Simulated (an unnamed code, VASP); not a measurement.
# One calculation of B2P3, two programs

Contents of INCAR:

```
SYSTEM = B2P3
PREC = Accurate
ENCUT = 520
EDIFF = 1E-7
ISMEAR = 0
SIGMA = 0.1
LREAL = .FALSE.
LASPH = .TRUE.
NELM = 100
ALGO = Normal
ISIF = 2
LWAVE = .FALSE.
LCHARG = .FALSE.
GGA = PE
NBANDS = 18
```

Contents of KPOINTS:

```
regular mesh
0
G
  6 6 4
  0 0 0
```

File POSCAR:

```
B2P3
1.0
    2.4974610700     -2.8040304000      0.0000000000
    2.4974610700      2.8040304000      0.0000000000
    0.0000000000      0.0000000000      5.2797191700
B P
2 3
Direct
    0.0000000000      0.0000000000      0.2652413400
    0.0000000000      0.0000000000      0.7347586600
    0.1909945800      0.8090054200      0.5000000000
    0.8090054200      0.1909945800      0.5000000000
    0.0000000000      0.0000000000      0.0000000000
```

Input for the unnamed code:

```yaml
crystal:
  lattice:
    - [2.49746107, -2.8040304, 0.0]
    - [2.49746107, 2.8040304, 0.0]
    - [0.0, 0.0, 5.27971917]
  atoms:
    - { symbol: B, position: [0.0, 0.0, 0.26524134] }
    - { symbol: B, position: [0.0, 0.0, 0.73475866] }
    - { symbol: P, position: [0.19099458, 0.80900542, 0.5] }
    - { symbol: P, position: [0.80900542, 0.19099458, 0.5] }
    - { symbol: P, position: [0.0, 0.0, 0.0] }
basis:
  ecutwfc: 420
kpoints:
  mp_grid: { grid: [6, 6, 4] }
hamiltonian:
  xc: pbe
scf:
  occupations: { method: gaussian, width: 0.1 }
  lower_state_search: "off"
output:
  forces: true
  stress: true
  eigenvalues: true
```

Alike in both runs: task single point; functional PBE; k mesh 6 × 6 × 4; occupations gaussian, width 0.1 eV; no spin polarisation.

|  | VASP | unnamed code |
| --- | --- | --- |
| version | VASP 6.6.1 | unnamed code |
| potentials or method | VASP PAW PBE potentials, release 64 (B, P) | scalar-relativistic, plane waves, PAW |
| plane-wave cutoff (eV) | 520 | 420 |
| valence electrons in the cell | 21 | 21 |

```csv
,VASP,unnamed code,unnamed code less VASP
gap on the k mesh at the Fermi level (eV),none,none,-
rms of the force components (eV/Å),5.007,5.057,+0.0506
```

Atom by atom the forces differ by 0.081 eV/Å (rms over components). A gap of «none» marks a metal or a gap that the smearing closes.

Run times:

|  | unnamed code | VASP |
| --- | --- | --- |
| wall time | 3.7 s | not given |
| run on | 1 thread | 1 core |
| processor | Arm Neoverse V1 | Intel Xeon Platinum 8375C (Ice Lake) |
| launch command | `dft run input.yaml --threads 1 --pin off --max-ram 2560MiB --backend cpu --events-out ev --progress --plain --runs-dir out` | `mpirun -np 1 vasp_std > vasp.out` |

Each run was timed once on a shared host, so it is rough. A run may also have computed things that aren't shown. The unnamed code was a development build.
